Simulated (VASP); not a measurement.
# WSe2 in VASP: single point with PBEsol+D3(BJ)

Aim: the single point of WSe2 with PBEsol+D3(BJ).

All numbers are computed with VASP 6.6.1; they aren't measurements. Logs are shortened: lines on timing, memory, paths and dates and some standing lists are left out, and cuts for length are marked.

## (1) The cell of the first run

The cell holds a sheet with vacuum, 3 atoms: a = 3.240 Å, b = 3.240 Å, c = 30.520 Å, α = 90.00°, β = 90.00°, γ = 120.00°.

## (2) Single point, PBEsol+D3(BJ)

The input, INCAR:

```
ALGO = Normal ; DIPOL = 0.5 0.5 0.284
EDIFF = 1E-6 ; ENCUT = 400
GGA = PS ; GGA_COMPAT = False
IDIPOL = 3 ; ISIF = 2
ISMEAR = 0 ; IVDW = 12
LASPH = True ; LCHARG = False
LDIPOL = True ; LREAL = False
LWAVE = False ; NBANDS = 20
NELM = 120 ; NELMDL = -8
PREC = Accurate ; SIGMA = 0.03
```

The input, KPOINTS:

```
k-points
0
Gamma
  12 12 1
```

The input, POSCAR:

```
WSe2
1.0
    3.2404360404      0.0000000000      0.0000000000
   -1.6202180202      2.8062999304      0.0000000000
    0.0000000000      0.0000000000     30.5199999966
Se W
2 1
Direct
    0.6666666667      0.3333333333      0.2293367443
    0.6666666667      0.3333333333      0.3394705952
    0.3333333333      0.6666666667      0.2844036698
```

Potentials or basis: VASP PAW PBE potentials, release 64 (Se, W_sv).

On the command line:

```console
cat potpaw_PBE.64/Se/POTCAR potpaw_PBE.64/W_sv/POTCAR > POTCAR
mpirun -np 1 vasp_std > vasp.out
```

OUTCAR:

```text
EDIFF = 1E-6
   ENCUT = 400
   GGA = PS
   ISIF = 2
   ISMEAR = 0
   IVDW = 12
   LASPH = True
   LREAL = False
   NELM = 120
   NELMDL = -8
   PREC = Accurate
 IVDW          = 12

 ion  position               nearest neighbor table
   1  0.667  0.333  0.229-   3 2.51   3 2.51   3 2.51
   2  0.667  0.333  0.339-   3 2.51   3 2.51   3 2.51
   3  0.333  0.667  0.284-   2 2.51   2 2.51   2 2.51   1 2.51   1 2.51   1 2.51

  LATTYP: Found a hexagonal cell.
 ALAT       =     3.2404360404
 C/A-ratio  =     9.4184855421

  Lattice vectors:

 A1 = (   3.2404360404,   0.0000000000,   0.0000000000)
 A2 = (  -1.6202180202,   2.8062999304,   0.0000000000)
 A3 = (   0.0000000000,   0.0000000000,  30.5199999966)

Analysis of symmetry for initial positions (statically):
=====================================================================
 Subroutine PRICEL returns:
 Original cell was already a primitive cell.

 Routine SETGRP: Setting up the symmetry group for a
 hexagonal supercell.

 Subroutine GETGRP returns: Found 12 space group operations
 (whereof  6 operations were pure point group operations)
 out of a pool of 24 trial point group operations.

The static configuration has the point symmetry C_3v.
 The point group associated with its full space group is D_3h.

Analysis of symmetry for dynamics (positions and initial velocities):
=====================================================================
 Subroutine PRICEL returns:
 Original cell was already a primitive cell.

 Routine SETGRP: Setting up the symmetry group for a
 hexagonal supercell.

 Subroutine GETGRP returns: Found 12 space group operations
 (whereof  6 operations were pure point group operations)
 out of a pool of 24 trial point group operations.

The dynamic configuration has the point symmetry C_3v.
 The point group associated with its full space group is D_3h.

 Subroutine INISYM returns: Found 12 space group operations
 (whereof  6 operations are pure point group operations),
 and found     1 'primitive' translations

----------------------------------------------------------------------------------------

                                     Primitive cell

  volume of cell :     277.5378

  direct lattice vectors                    reciprocal lattice vectors
     3.240436040  0.000000000  0.000000000     0.308600444  0.178170549  0.000000000
    -1.620218020  2.806299930  0.000000000     0.000000000  0.356341099  0.000000000
     0.000000000  0.000000000 30.519999997     0.000000000  0.000000000  0.032765400

  length of vectors
     3.240436040  3.240436040 30.519999997     0.356341099  0.356341099  0.032765400

  position of ions in fractional coordinates (direct lattice)
     0.666666667  0.333333333  0.229336744
     0.666666667  0.333333333  0.339470595
     0.333333333  0.666666667  0.284403670

  ion indices of the primitive-cell ions
   primitive index   ion index
                 1           1
                 2           2
                 3           3

----------------------------------------------------------------------------------------

 KPOINTS: k-points

Automatic generation of k-mesh.
 Grid dimensions read from file:
 generate k-points for:   12   12    1

 Generating k-lattice:

  Cartesian coordinates                     Fractional coordinates (reciprocal lattice)
     0.025716704  0.014847546  0.000000000     0.083333333  0.000000000  0.000000000
     0.000000000  0.029695092  0.000000000     0.000000000  0.083333333  0.000000000
     0.000000000  0.000000000  0.032765400     0.000000000  0.000000000  1.000000000

  Length of vectors
     0.029695092  0.029695092  0.032765400

  Shift w.r.t. Gamma in fractional coordinates (k-lattice)
     0.000000000  0.000000000  0.000000000

 Subroutine IBZKPT returns following result:
 ===========================================

 Found     19 irreducible k-points:

 Following reciprocal coordinates:
            Coordinates               Weight
  0.000000  0.000000  0.000000      1.000000
  0.083333 -0.000000  0.000000      6.000000
  0.166667  0.000000  0.000000      6.000000
  0.250000  0.000000  0.000000      6.000000
  0.333333 -0.000000  0.000000      6.000000
  0.416667  0.000000  0.000000      6.000000
[... 11 lines left out ...]
  0.333333  0.250000  0.000000     12.000000
  0.333333  0.333333  0.000000      2.000000
   k-points           NKPTS =     19   k-points in BZ     NKDIM =     19   number of bands    NBANDS=     20
   number of dos      NEDOS =    301   number of ions     NIONS =      3
   total plane-waves  NPLWV = 115200
   dimension x,y,z NGX =    24 NGY =   24 NGZ =  200
   dimension x,y,z NGXF=    48 NGYF=   48 NGZF=  400
   ions per type =               2   1
   NGX,Y,Z   is equivalent  to a cutoff of  12.31, 12.31, 10.89 a.u.
   NGXF,Y,Z  is equivalent  to a cutoff of  24.63, 24.63, 21.79 a.u.
 SYSTEM =  unknown system
   PREC   = accura    normal or accurate (medium, high low for compatibility)
   ISTART =      0    job   : 0-new  1-cont  2-samecut
   ICHARG =      2    charge: 1-file 2-atom 10-const
   ISPIN  =      1    spin polarized calculation?
   LNONCOLLINEAR =      F non collinear calculations
   LSORBIT =      F    spin-orbit coupling
   LASPH  =      T    aspherical Exc in radial PAW
   ENCUT  =  400.0 eV  29.40 Ry    5.42 a.u.   5.28  5.28 49.77*2*pi/ulx,y,z
   NELM   =    120;   NELMIN=  2; NELMDL= -8     # of ELM steps
   EDIFF  = 0.1E-05   stopping-criterion for ELM
   LREAL  =      F    real-space projection
   EDIFFG = 0.1E-04   stopping-criterion for IOM
   NSW    =      0    number of steps for IOM
   IBRION =     -1    ionic relax: 0-MD 1-quasi-New 2-CG
   NFREE  =      0    steps in history (QN), initial steepest desc. (CG)
   ISIF   =      2    stress and relaxation
   ISYM   =      2    0-nonsym 1-usesym 2-fastsym
   POTIM  = 0.5000    time-step for ionic-motion
   TEBEG  =    0.0;   TEEND  =   0.0 temperature during run
   PSTRESS=    0.0 pullay stress
   NELECT =      26.0000    total number of electrons
   NUPDOWN=      -1.0000    fix difference up-down
   EMIN   =  10.00;   EMAX   =-10.00  energy-range for DOS
   EFERMI =   0.00;   METHOD = LEGACY
   ISMEAR =     0;   SIGMA  =   0.03  broadening in eV -4-tet -1-fermi 0-gaus
   EFERMI_NEDOS =   21; number of points for ismear=-14 and -15
   IALGO  =     38    algorithm
   IMIX   =      4    mixing-type and parameters
     AMIX     =   0.40;   BMIX     =  1.00
     AMIX_MAG =   1.60;   BMIX_MAG =  1.00
  volume/ion in A,a.u.               =      92.51       624.31
  Fermi-wavevector in a.u.,A,eV,Ry     =   0.743519  1.405047  7.521574  0.552820
  Thomas-Fermi vector in A             =   1.838653
   LORBIT       =      0    0 simple, 1 ext, 2 COOP (PROOUT), +10 PAW based schemes
   GGA     = PS    functional components
   LHFCALC =     F    Hartree Fock is set to
   AEXX    =    0.0000 exact exchange contribution
   IVDW    =    12    specifies the selected vdW correction
   LEPSILON=     F    determine dielectric tensor
   LRPA    =     F    only Hartree local field effects (RPA)
 non-spin polarized calculation
 Gauss-broadening in eV      SIGMA  =   0.03
  energy-cutoff  :      400.00
  volume of cell :      277.54
 maximum number of plane-waves:      5075
 NGX is ok and might be reduce to    24

 dipolmoment           0.000000      0.000000     -0.000017 electrons x Angstroem

 number of electron      26.0000003 magnetization

 dipolmoment           0.000000      0.000000      0.000003 electrons x Angstroem

 Free energy of the ion-electron system (eV)
  ---------------------------------------------------
  ext. energy  EPLUGINS =         0.00000000
  ---------------------------------------------------
  free energy    TOTEN  =       -23.22463671 eV

  energy without entropy =      -23.22463671  energy(sigma->0) =      -23.22463671

 E-fermi :  -2.5107     XC(G=0):  -2.6920

 val. band max:       -2.7152756286   @ k =   0.3333   0.3333   0.0000
 cond. band min:      -1.0654880446   @ k =   0.1667   0.1667   0.0000
 fundamental gap:      1.6497875840
 Fermi energy:        -2.5107306831

 k-point     1 :       0.0000    0.0000    0.0000
  band No.  band energies     occupation
      1     -76.6227      2.00000
      2     -40.9117      2.00000
      3     -40.7296      2.00000
      4     -40.7296      2.00000
      5     -17.7165      2.00000
      6     -16.4163      2.00000
[... 12 lines left out ...]
     19       2.0777      0.00000
     20       2.4224      0.00000

 k-point     2 :       0.0833   -0.0000    0.0000
  band No.  band energies     occupation
      1     -76.6219      2.00000
      2     -40.9081      2.00000
      3     -40.7485      2.00000
      4     -40.7340      2.00000
      5     -17.6041      2.00000
      6     -16.3590      2.00000
[... 12 lines left out ...]
     19       2.2207      0.00000
     20       2.5812      0.00000

 k-point     3 :       0.1667    0.0000    0.0000
  band No.  band energies     occupation
      1     -76.6195      2.00000
      2     -40.8982      2.00000
      3     -40.7997      2.00000
      4     -40.7460      2.00000
      5     -17.2811      2.00000
      6     -16.1947      2.00000
[... 12 lines left out ...]
     19       2.6260      0.00000
     20       2.9893      0.00000

 k-point     4 :       0.2500    0.0000    0.0000
  band No.  band energies     occupation
      1     -76.6162      2.00000
      2     -40.8846      2.00000
      3     -40.8688      2.00000
      4     -40.7623      2.00000
      5     -16.7928      2.00000
      6     -15.9486      2.00000
[... 12 lines left out ...]
     19       3.2560      0.00000
     20       3.6347      0.00000

 k-point     5 :       0.3333   -0.0000    0.0000
  band No.  band energies     occupation
      1     -76.6130      2.00000
      2     -40.9372      2.00000
      3     -40.8711      2.00000
      4     -40.7785      2.00000
      5     -16.2256      2.00000
      6     -15.6703      2.00000
[... 12 lines left out ...]
     19       3.9714      0.00000
     20       4.0210      0.00000

 k-point     6 :       0.4167    0.0000    0.0000
  band No.  band energies     occupation
      1     -76.6106      2.00000
      2     -40.9867      2.00000
      3     -40.8611      2.00000
      4     -40.7904      2.00000
      5     -15.7316      2.00000
      6     -15.4394      2.00000
[... 12 lines left out ...]
     19       4.2266      0.00000
     20       4.2794      0.00000

 k-point     7 :       0.5000    0.0000    0.0000
  band No.  band energies     occupation
      1     -76.6097      2.00000
      2     -41.0047      2.00000
      3     -40.8574      2.00000
      4     -40.7947      2.00000
      5     -15.5254      2.00000
      6     -15.3475      2.00000
[... 12 lines left out ...]
     19       4.3709      0.00000
     20       4.4650      0.00000
[... 162 lines left out ...]
 k-point    15 :       0.3333    0.1667    0.0000
  band No.  band energies     occupation
      1     -76.6097      2.00000
      2     -40.9703      2.00000
      3     -40.8575      2.00000
      4     -40.8302      2.00000
      5     -15.5611      2.00000
      6     -15.3418      2.00000
[... 12 lines left out ...]
     19       4.9272      0.00000
     20       5.1693      0.00000

 k-point    16 :       0.4167    0.1667    0.0000
  band No.  band energies     occupation
      1     -76.6089      2.00000
      2     -40.9822      2.00000
      3     -40.8543      2.00000
      4     -40.8377      2.00000
      5     -15.3796      2.00000
      6     -15.2570      2.00000
[... 12 lines left out ...]
     19       5.3743      0.00000
     20       5.6681      0.00000

 k-point    17 :       0.2500    0.2500    0.0000
  band No.  band energies     occupation
      1     -76.6097      2.00000
      2     -40.9540      2.00000
      3     -40.8575      2.00000
      4     -40.8468      2.00000
      5     -15.5727      2.00000
      6     -15.3398      2.00000
[... 12 lines left out ...]
     19       4.7935      0.00000
     20       5.1847      0.00000

 k-point    18 :       0.3333    0.2500    0.0000
  band No.  band energies     occupation
      1     -76.6085      2.00000
      2     -40.9573      2.00000
      3     -40.8745      2.00000
      4     -40.8525      2.00000
      5     -15.2950      2.00000
      6     -15.2024      2.00000
[... 12 lines left out ...]
     19       4.5143      0.00000
     20       5.7747      0.00000

 k-point    19 :       0.3333    0.3333    0.0000
  band No.  band energies     occupation
      1     -76.6081      2.00000
      2     -40.9355      2.00000
      3     -40.9078      2.00000
      4     -40.8507      2.00000
      5     -15.1947      2.00000
      6     -15.1480      2.00000
[... 12 lines left out ...]
     19       3.9111      0.00000
     20       6.0070      0.00000

------------------------ aborting loop because EDIFF is reached ----------------------------------------

 vacuum level on the upper side and lower side of the slab       (xc-potential included)        -0.009        -0.009

 Edisp (eV)   -0.87573

 E8    (eV) :    -0.6110

  FORCE on cell =-STRESS in cart. coord.  units (eV):
  Direction    XX          YY          ZZ          XY          YZ          ZX
  --------------------------------------------------------------------------------------
  -------------------------------------------------------------------------------------
  Total       0.13026     0.13026     0.19110     0.00000    -0.00000     0.00000
  in kB       0.75200     0.75200     1.10321     0.00000    -0.00000     0.00000
  external pressure =        0.87 kB  Pullay stress =        0.00 kB

 VOLUME and BASIS-vectors are now :
 -----------------------------------------------------------------------------
  energy-cutoff  :      400.00
  volume of cell :      277.54
      direct lattice vectors                 reciprocal lattice vectors
     3.240436040  0.000000000  0.000000000     0.308600444  0.178170549  0.000000000
    -1.620218020  2.806299930  0.000000000     0.000000000  0.356341099  0.000000000
     0.000000000  0.000000000 30.519999997     0.000000000  0.000000000  0.032765400

 POSITION                                       TOTAL-FORCE (eV/Angst)
 -----------------------------------------------------------------------------------
      1.62022      0.93543      6.99936         0.000000      0.000000     -0.065517
      1.62022      0.93543     10.36064         0.000000     -0.000000      0.065517
     -0.00000      1.87087      8.68000        -0.000000     -0.000000     -0.000000
 -----------------------------------------------------------------------------------
    total drift:                                0.000000     -0.000000      0.000180

  FREE ENERGIE OF THE ION-ELECTRON SYSTEM (eV)
  ---------------------------------------------------
  free  energy   TOTEN  =       -24.1003708391 eV

  energy  without entropy=      -24.1003708391  energy(sigma->0) =      -24.10037084

 vacuum level on the upper side and lower side of the slab         2.384         2.384
```

Run time: 3.3 min. Hardware: 1 thread of Intel Xeon (Emerald Rapids), shared host; peak memory 0.36 GiB.

What came out:

```yaml
Free_energy: -24.1004 eV
Largest_force: 0.066 eV/Å
Band_gap_on_the_k_mesh: 1.65 eV (least direct gap 1.81 eV)
Dispersion_energy_per_atom: -0.292 eV
```

Forces on the atoms (eV/Å):
```
Se   0.000  0.000 -0.066
Se   0.000  0.000  0.066
W    0.000  0.000  0.000
```

Caveat: the PAW data sets were made with another functional, which shifts forces and pressure a little; spin-orbit coupling is left out, which moves the levels of the heavy elements.
